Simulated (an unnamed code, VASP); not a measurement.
One calculation of CuCl2, two programs

```
Cu Cl
1.0
    -2.23973    2.23973    6.81386
     2.23973   -2.23973    6.81386
     2.23973    2.23973   -6.81386
Cu Cl
1 2
Direct
  0.00000 0.00000 0.00000
  0.00000 0.50000 0.50000
  0.50000 0.00000 0.50000
```

Alike in both runs: task single point; functional PBEsol; k mesh 8 × 8 × 8; occupations fermi-dirac, width 0.05 eV; no spin polarisation.

|  | VASP | unnamed code |
| --- | --- | --- |
| version | VASP 6.6.1 | unnamed code |
| potentials or method | VASP PAW PBE potentials, release 64 (Cu, Cl) | unnamed-code PAW |
| plane-wave cutoff (eV) | 520 | 420 |
| valence electrons in the cell | 25 | 33 |

The unnamed code gave:

```
gap on the k mesh at the Fermi level (eV)                     : none
pressure (GPa)                                                : -0.5
traceless stress, the component that is largest in VASP (GPa) : 0.46
```

Problem. Estimate VASP's values.

Solution. gap on the k mesh at the Fermi level (eV): none; pressure (GPa): -0.4; traceless stress, the component that is largest in VASP (GPa): 0.40.

VASP's potentials were made for PBE, not for PBEsol. A gap of «none» marks a metal or a gap that the smearing closes. VASP's potentials hold 25 valence electrons a cell and the unnamed code's 33, so a difference there can come from the potentials and not from the codes.

How long it took:

|  | VASP | unnamed code |
| --- | --- | --- |
| wall time | not given | 4.4 s |
| run on | 1 core | 2 threads |
| processor | Intel Xeon 6975P-C (Granite Rapids) | Arm Neoverse V1 |
| launch command | `mpirun -np 1 vasp_std > vasp.out` | `dft run input.yaml --threads 2 --pin off --max-ram 5632MiB --backend cpu --events-out ev --progress --plain --runs-dir out` |

Each time is that of a single run on a shared host, so it is rough. A run may also have computed things that aren't shown. The unnamed code was a development build.
